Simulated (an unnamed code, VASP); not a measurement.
**Two plane-wave programs on Bi2Te3**

Contents of INCAR:

```
SYSTEM = Bi2Te3
ALGO = Normal ; DIPOL = 0.5 0.5 0.625
EDIFF = 1E-6 ; ENCUT = 400
GGA = PE ; GGA_COMPAT = .FALSE.
IDIPOL = 3 ; ISIF = 2
ISMEAR = 0 ; LASPH = .TRUE.
LCHARG = .FALSE. ; LDIPOL = .TRUE.
LREAL = .FALSE. ; LWAVE = .FALSE.
NBANDS = 32 ; NELM = 120
NELMDL = -8 ; PREC = Accurate
SIGMA = 0.04
```

KPOINTS

```
k-points
0
G
  12 12 1
  0 0 0
```

File POSCAR:

```
Bi2Te3
1.0
    4.3793863946      0.0000000000      0.0000000000
   -2.1896931973      3.7926598707      0.0000000000
    0.0000000000      0.0000000000     29.6400000000
Te Bi
3 2
Direct
    0.0000000000      0.0000000000      0.4955730149
    0.3333333333      0.6666666667      0.6247518514
    0.6666666667      0.3333333333      0.7538954146
    0.6666666667      0.3333333333      0.5543580940
    0.0000000000      0.0000000000      0.6951354887
```

Input for the unnamed code:

```yaml
crystal:
  lattice:
    - [4.3793863946, 0.0, 0.0]
    - [-2.1896931973, 3.7926598707, 0.0]
    - [0.0, 0.0, 29.64]
  atoms:
    - { symbol: Te, position: [0.0, 0.0, 0.4955730149] }
    - { symbol: Bi, position: [0.6666666667, 0.3333333333, 0.554358094] }
    - { symbol: Te, position: [0.3333333333, 0.6666666667, 0.6247518514] }
    - { symbol: Bi, position: [0.0, 0.0, 0.6951354887] }
    - { symbol: Te, position: [0.6666666667, 0.3333333333, 0.7538954146] }
basis:
  ecutwfc: 420
kpoints:
  mp_grid: { grid: [12, 12, 1] }
hamiltonian:
  xc: pbe
  pseudopotentials: { kind: paw, paw: { folder: soft_1 } }
scf:
  occupations: { method: gaussian, width: 0.04 }
  n_extra_bands: 7
  max_iter: 160
output:
  forces: true
  eigenvalues: true
efield:
  axis: 3
  dipole_correction: true
```

Alike in both runs: task single point; functional PBE; k mesh 12 × 12 × 1; occupations gaussian, width 0.04 eV; no spin polarisation.

|  | VASP | unnamed code |
| --- | --- | --- |
| version | VASP 6.6.1 | unnamed code |
| potentials or method | VASP PAW PBE potentials, release 64 (Te, Bi_d), cutoff 400 eV | scalar-relativistic, plane waves, PAW |
| valence electrons in the cell | 48 | 78 |

|  | VASP | unnamed code | unnamed code less VASP |
| --- | --- | --- | --- |
| gap on the k mesh at the Fermi level (eV) | 1.06 | 1.07 | +0.011 |
| least direct gap on the mesh (eV) | 1.27 | 1.28 | +0.009 |
| rms of the force components (eV/Å) | 0.003 | 0.002 | -0.0020 |

VASP's potentials hold 48 valence electrons a cell and the unnamed code's 78, so a difference there can come from the potentials and not from the codes.

Spin-orbit coupling is off throughout.

How long it took:

- unnamed code: 27 s of wall time on 2 threads of an Arm Neoverse V2, started by `dft run input.yaml --threads 2 --pin off --max-ram 5120MiB --backend cpu --events-out ev --progress --plain --runs-dir out`.

Each run was timed once on a shared host, so it is rough. A time includes anything else that the run computed. The unnamed code was a development build. These times show the scale of the cost.
